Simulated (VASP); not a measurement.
LaZn26Se27 (a cell with a defect), 54 atoms in the cell. The cell holds a defect, 54 atoms: a = 12.023 Å, b = 12.023 Å, c = 12.023 Å, α = 60.00°, β = 60.00°, γ = 60.00°. 

| Quantity | Value |
| --- | --- |
| Program | VASP 6.6.1 |
| Task | electric field gradients |
| Functional | PBE |
| Potentials or basis | VASP PAW PBE potentials, release 64 (La, Zn, Se) |
| Cutoff | 520 eV |
| k mesh | 2 × 2 × 2 |
| Occupations | fermi-dirac, width 0.01 eV |
| Spin | no spin polarisation |
| Dipole correction | no |
| Charge | 1 |
| Further INCAR settings | LREAL = Auto; ALGO = Normal; EDIFF = 1e-08; NBANDS = 276; NELECT = 484.0 |

Potentials or basis: VASP PAW PBE potentials, release 64 (La, Zn, Se).

The run is started by

```console
$ cat potpaw_PBE.64/La/POTCAR potpaw_PBE.64/Zn/POTCAR potpaw_PBE.64/Se/POTCAR > POTCAR
$ mpirun -np 1 vasp_std > vasp.out
```

Hardware: 1 × NVIDIA H100 80GB with 1 thread of Intel Xeon 8481C, on a shared host.

Problem. How long does it take, and how much memory?

Solution. Run time: 3.1 min on 1 × NVIDIA H100 80GB with 1 thread of Intel Xeon 8481C, with other jobs on the host, peak memory 2.2 GiB. Counts: scf iterations 26, k points 3.
